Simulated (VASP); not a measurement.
# KBr (Fm-3m) in VASP: single point with r2SCAN

Aim: the single point of KBr with r2SCAN.

All numbers are computed with VASP 6.6.1; they aren't measurements. Logs are shortened: lines on timing, memory, paths and dates and some standing lists are left out, and cuts for length are marked.

## 1. The cell of the first run

The structure is cubic, space group Fm-3m (No. 225). Conventional cell: a = 6.609 Å, b = 6.609 Å, c = 6.609 Å, α = 90.00°, β = 90.00°, γ = 90.00°. K (site symmetry m-3m) has 6 Br at 3.30 Å within 4.3 Å. Within 4.3 Å of Br (site symmetry m-3m) lie 6 K at 3.30 Å.

## 2. Single point, r2SCAN

POSCAR reads:

```
KBr
1.0
    0.0000000000      3.3045065188      3.3045065188
    3.3045065188      0.0000000000      3.3045065188
    3.3045065188      3.3045065188      0.0000000000
K Br
1 1
Direct
    0.0000000000      0.0000000000      0.0000000000
    0.5000000000      0.5000000000      0.5000000000
```

INCAR.step1 reads:

```
SYSTEM = KBr
ALGO = Normal ; EDIFF = 1E-5
ENCUT = 550 ; GGA = PE
GGA_COMPAT = .FALSE. ; ISMEAR = 0
LASPH = .TRUE. ; LCHARG = .FALSE.
LREAL = .FALSE. ; LWAVE = .TRUE.
NBANDS = 15 ; NELM = 120
PREC = Accurate ; SIGMA = 0.02
```

INCAR.step2 reads:

```
SYSTEM = KBr
ALGO = Normal ; EDIFF = 1E-6
ENCUT = 550 ; GGA_COMPAT = .FALSE.
ISIF = 2 ; ISMEAR = 0
ISTART = 1 ; LASPH = .TRUE.
LCHARG = .FALSE. ; LMIXTAU = .TRUE.
LREAL = .FALSE. ; LWAVE = .FALSE.
METAGGA = R2SCAN ; NBANDS = 15
NELM = 120 ; PREC = Accurate
SIGMA = 0.02
```

KPOINTS reads:

```
k-points
0
G
  6 6 6
  0 0 0
```

Potentials or basis: VASP PAW PBE potentials, release 64 (K_sv, Br).

On the command line:

```console
> cat potpaw_PBE.64/K_sv/POTCAR potpaw_PBE.64/Br/POTCAR > POTCAR
> cp INCAR.step1 INCAR
> mpirun -np 1 vasp_std > vasp.out
> cp INCAR.step2 INCAR
> mpirun -np 1 vasp_std > vasp.out
```

OUTCAR:

```text
SYSTEM = KBr
   EDIFF = 1E-6
   ENCUT = 550
   ISIF = 2
   ISMEAR = 0
   ISTART = 1
   LASPH = .TRUE.
   LREAL = .FALSE.
   METAGGA = R2SCAN
   NELM = 120
   PREC = Accurate

 ion  position               nearest neighbor table
   1  0.000  0.000  0.000-
   2  0.500  0.500  0.500-

  LATTYP: Found a face centered cubic cell.
 ALAT       =     6.6090130376

  Lattice vectors:

 A1 = (   0.0000000000,   3.3045065188,   3.3045065188)
 A2 = (   3.3045065188,   0.0000000000,   3.3045065188)
 A3 = (   3.3045065188,   3.3045065188,   0.0000000000)

Analysis of symmetry for initial positions (statically):
=====================================================================
 Subroutine PRICEL returns:
 Original cell was already a primitive cell.

 Routine SETGRP: Setting up the symmetry group for a
 face centered cubic supercell.

 Subroutine GETGRP returns: Found 48 space group operations
 (whereof 48 operations were pure point group operations)
 out of a pool of 48 trial point group operations.

The static configuration has the point symmetry O_h .

Analysis of symmetry for dynamics (positions and initial velocities):
=====================================================================
 Subroutine PRICEL returns:
 Original cell was already a primitive cell.

 Routine SETGRP: Setting up the symmetry group for a
 face centered cubic supercell.

 Subroutine GETGRP returns: Found 48 space group operations
 (whereof 48 operations were pure point group operations)
 out of a pool of 48 trial point group operations.

The dynamic configuration has the point symmetry O_h .

 Subroutine INISYM returns: Found 48 space group operations
 (whereof 48 operations are pure point group operations),
 and found     1 'primitive' translations

----------------------------------------------------------------------------------------

                                     Primitive cell

  volume of cell :      72.1689

  direct lattice vectors                    reciprocal lattice vectors
     0.000000000  3.304506519  3.304506519    -0.151308523  0.151308523  0.151308523
     3.304506519  0.000000000  3.304506519     0.151308523 -0.151308523  0.151308523
     3.304506519  3.304506519  0.000000000     0.151308523  0.151308523 -0.151308523

  length of vectors
     4.673277936  4.673277936  4.673277936     0.262074049  0.262074049  0.262074049

[... 78 lines left out ...]
   ISYM   =      2    0-nonsym 1-usesym 2-fastsym
   POTIM  = 0.5000    time-step for ionic-motion
   TEBEG  =    0.0;   TEEND  =   0.0 temperature during run
   PSTRESS=    0.0 pullay stress
   NELECT =      16.0000    total number of electrons
   NUPDOWN=      -1.0000    fix difference up-down
   EMIN   =  10.00;   EMAX   =-10.00  energy-range for DOS
   EFERMI =   0.00;   METHOD = LEGACY
   ISMEAR =     0;   SIGMA  =   0.02  broadening in eV -4-tet -1-fermi 0-gaus
   EFERMI_NEDOS =   21; number of points for ismear=-14 and -15
   IALGO  =     38    algorithm
   IMIX   =      4    mixing-type and parameters
     AMIX     =   0.40;   BMIX     =  1.00
     AMIX_MAG =   1.60;   BMIX_MAG =  1.00
  volume/ion in A,a.u.               =      36.08       243.51
  Fermi-wavevector in a.u.,A,eV,Ry     =   0.990828  1.872393 13.357382  0.981740
  Thomas-Fermi vector in A             =   2.122526
   LORBIT       =      0    0 simple, 1 ext, 2 COOP (PROOUT), +10 PAW based schemes
   METAGGA = R2SCAN    functional components
   LHFCALC =     F    Hartree Fock is set to
   AEXX    =    0.0000 exact exchange contribution
   IVDW    =     0    specifies the selected vdW correction
   LEPSILON=     F    determine dielectric tensor
   LRPA    =     F    only Hartree local field effects (RPA)
 non-spin polarized calculation
 Gauss-broadening in eV      SIGMA  =   0.02
  energy-cutoff  :      550.00
  volume of cell :       72.17
 maximum number of plane-waves:      2126
   NGX = 17   NGY = 17   NGZ = 17

 number of electron      15.9999997 magnetization

 Free energy of the ion-electron system (eV)
  ---------------------------------------------------
  ext. energy  EPLUGINS =         0.00000000
  ---------------------------------------------------
  free energy    TOTEN  =       -23.24911836 eV

  energy without entropy =      -23.24911836  energy(sigma->0) =      -23.24911836

 E-fermi :  -2.0293     XC(G=0):  -7.7312

 val. band max:       -2.1647895867   @ k =   0.0000   0.0000   0.0000
 cond. band min:       2.9028228976   @ k =   0.0000   0.0000   0.0000
 fundamental gap:      5.0676124844
 Fermi energy:        -2.0293044535

 k-point     1 :       0.0000    0.0000    0.0000
  band No.  band energies     occupation
      1     -31.0560      2.00000
      2     -14.8878      2.00000
      3     -13.7619      2.00000
      4     -13.7619      2.00000
      5     -13.7619      2.00000
      6      -2.1648      2.00000
      7      -2.1648      2.00000
      8      -2.1648      2.00000
      9       2.9028      0.00000
     10       6.0707      0.00000
     11       6.0707      0.00000
     12       6.0707      0.00000
     13       7.0487      0.00000
     14       7.0487      0.00000
[... 257 lines left out ...]
      2     -14.8579      2.00000
      3     -13.8354      2.00000
      4     -13.8093      2.00000
      5     -13.6982      2.00000
      6      -2.8761      2.00000
      7      -2.6311      2.00000
      8      -2.6142      2.00000
      9       4.9494      0.00000
     10       6.5910      0.00000
     11       6.7049      0.00000
     12       7.9237      0.00000
     13       8.6824      0.00000
     14       9.4089      0.00000
     15       9.9316      0.00000

------------------------ aborting loop because EDIFF is reached ----------------------------------------

  FORCE on cell =-STRESS in cart. coord.  units (eV):
  Direction    XX          YY          ZZ          XY          YZ          ZX
  --------------------------------------------------------------------------------------
  -------------------------------------------------------------------------------------
  Total        0.0014661      0.0014661      0.0014661      0.0000000     -0.0000000     -0.0000000
  in kB        0.0325475      0.0325475      0.0325475      0.0000000     -0.0000000     -0.0000000
  external PRESSURE =       0.0325475 kB  Pullay stress =       0.0000000 kB

 VOLUME and BASIS-vectors are now :
 -----------------------------------------------------------------------------
  energy-cutoff  :      550.00
  volume of cell :       72.17
      direct lattice vectors                 reciprocal lattice vectors
     0.000000000  3.304506519  3.304506519    -0.151308523  0.151308523  0.151308523
     3.304506519  0.000000000  3.304506519     0.151308523 -0.151308523  0.151308523
     3.304506519  3.304506519  0.000000000     0.151308523  0.151308523 -0.151308523

 POSITION                                       TOTAL-FORCE (eV/Angst)
 -----------------------------------------------------------------------------------
      0.00000      0.00000      0.00000        -0.000000      0.000000     -0.000000
      3.30451      3.30451      3.30451         0.000000     -0.000000      0.000000
 -----------------------------------------------------------------------------------
    total drift:                                0.000000      0.000000      0.000000

  FREE ENERGIE OF THE ION-ELECTRON SYSTEM (eV)
  ---------------------------------------------------
  free  energy   TOTEN  =       -23.2491183594 eV

  energy  without entropy=      -23.2491183594  energy(sigma->0) =      -23.24911836
```

Wall time 2 min (1 thread of Intel Xeon (Emerald Rapids), shared host); peak memory 0.22 GiB.

Results:

```
Free energy            : -23.2491 eV
Pressure               : 0.0 GPa
Band gap on the k mesh : 5.07 eV
```

Levels at points of the mesh, in eV from the valence-band top:
```tsv
k point	band 5	band 6	band 7	band 8	band 9	band 10	band 11	band 12
(0.00, 0.00, 0.00)	-11.60	0.00	0.00	0.00	5.07	8.24	8.24	8.24
(0.50, 0.00, 0.00)	-11.35	-1.16	-0.32	-0.32	7.12	8.86	10.52	10.52
(0.50, 0.50, 0.00)	-11.63	-0.82	-0.29	-0.29	6.36	8.01	10.11	10.20
```

Caveat: the PAW data sets were made with another functional, which shifts forces and pressure a little. r2SCAN opens gaps a little over a GGA but as a rule still falls short of measured ones.
